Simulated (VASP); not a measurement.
A run of VASP 6.6.1:

INCAR

```
PREC = Accurate
ENCUT = 520
EDIFF = 1E-6
ISMEAR = -1
SIGMA = 0.15
LREAL = False
LASPH = True
NELM = 100
ALGO = Normal
ISIF = 2
LWAVE = False
LCHARG = False
GGA = PE
NBANDS = 31
```

The input KPOINTS:

```
regular mesh
0
Gamma
  12 12 6
```

The input POSCAR:

```
In2BiP
1.0
    4.4972992936      0.0000000000      0.0000000000
   -2.2486496468      3.8947754367      0.0000000000
    0.0000000000      0.0000000000      7.5108716831
In Bi P
2 1 1
Direct
    0.0000000000      0.0000000000      0.4706913772
    0.6666666667      0.3333333333      0.0334370591
    0.0000000000      0.0000000000      0.8674253221
    0.6666666667      0.3333333333      0.3784482415
```

Potentials or basis: VASP PAW PBE potentials, release 64 (In_d, Bi_d, P).

Run with:

```sh
$ cat potpaw_PBE.64/In_d/POTCAR potpaw_PBE.64/Bi_d/POTCAR potpaw_PBE.64/P/POTCAR > POTCAR
$ mpirun -np 1 vasp_std > vasp.out
```

Hardware: 1 thread of Intel(R) Xeon(R) Platinum 8488C (Sapphire Rapids) (shared host).

Question: How long does it take, and how much memory?

Answer: Run time: 4.3 min on 1 thread of Intel(R) Xeon(R) Platinum 8488C (Sapphire Rapids), on a shared host, peak memory 0.52 GiB. Counts: scf iterations 14, k points 100.
